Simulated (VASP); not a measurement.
Here is a VASP 6.6.1 calculation.

File INCAR:

```
PREC = Accurate
ENCUT = 600
EDIFF = 1E-6
ISMEAR = 1
SIGMA = 0.001
LREAL = False
LASPH = True
NELM = 120
ALGO = Normal
ISIF = 2
LWAVE = False
LCHARG = True
GGA = PS
LELF = True
LVHAR = True
NBANDS = 26
GGA_COMPAT = False
```

Contents of KPOINTS:

```
regular mesh
0
Gamma
  6 6 6
```

File POSCAR:

```
ZnSnN2
1.0
    1.6938911208      0.9779684946      5.4691800158
   -1.6938911208      0.9779684946      5.4691800158
    0.0000000000     -1.9559369891      5.4691800158
Zn Sn N
1 1 2
Direct
    1.0054824419      0.0054824419      0.0054824419
    0.4950926469      0.4950926469      0.4950926469
    0.3722977454      0.3722977454      0.3722977454
    0.8771271658      0.8771271658      0.8771271658
```

Potentials or basis: VASP PAW PBE potentials, release 64 (Zn, Sn_d, N).

Run with:

```bash
$ cat potpaw_PBE.64/Zn/POTCAR potpaw_PBE.64/Sn_d/POTCAR potpaw_PBE.64/N/POTCAR > POTCAR
$ mpirun -np 1 vasp_std > vasp.out
```

Q: Predict the pressure.

A: -0.4 GPa.

Q: Predict the band gap on the k mesh.

A: Zero (bands 18 and 19 overlap by 0.03 eV).

Q: What does it give for the largest force?

A: 0.185 eV/Å.

Forces on the atoms (eV/Å):
```
Zn   0.000  0.000  0.015
Sn   0.000  0.000 -0.002
N    0.000  0.000 -0.185
N    0.000  0.000  0.172
```

Caveat: the k points lie up to 0.36 Å⁻¹ apart; semilocal functionals underestimate gaps, and a narrow one can read as zero; the PAW data sets were made with another functional, which shifts forces and pressure a little; spin-orbit coupling is left out, which moves the levels of the heavy elements.

Time and hardware: the PBEsol single point behind this (4 atoms in its input) took 68 s (wall time) on one MPI rank of Intel Xeon 8481C. The host was shared, so the time is rough.
